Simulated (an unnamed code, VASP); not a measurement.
Na: VASP beside the unnamed code

```
Na
1.0
    -1.77040    1.77040    2.48150
     1.77040   -1.77040    2.48150
     1.77040    1.77040   -2.48150
Na
1
Cartesian
  0.0000 0.0000 0.0000
```

Alike in both runs: task single point; functional PBEsol; k mesh 16 × 16 × 16; occupations gaussian, width 0.15 eV; no spin polarisation.

|  | VASP | unnamed code |
| --- | --- | --- |
| version | VASP 6.6.1 | unnamed code |
| potentials or method | VASP PAW PBE potentials, release 64 (Na_pv) | scalar-relativistic, plane waves, PAW |
| plane-wave cutoff (eV) | 520 | 520 |
| valence electrons in the cell | 7 | 9 |

```csv
,VASP,unnamed code,unnamed code less VASP
gap on the k mesh at the Fermi level (eV),none,none,-
pressure (GPa),1.6,1.6,+0.04
```

VASP's potentials were made for PBE, not for PBEsol. A gap of «none» marks a metal or a gap that the smearing closes. VASP's potentials hold 7 valence electrons a cell and the unnamed code's 9, so a difference there can come from the potentials and not from the codes.

How long it took:

- unnamed code: 8.2 s of wall time on 1 thread of an Arm Neoverse V1, started by `dft run input.yaml --threads 1 --pin off --max-ram 2048MiB --backend cpu --events-out ev --progress --plain --runs-dir out`.

Each run was timed once on a host shared with other jobs, which can slow it. A run may also have computed things that aren't shown. The unnamed code was a development build. These times show the scale of the cost.
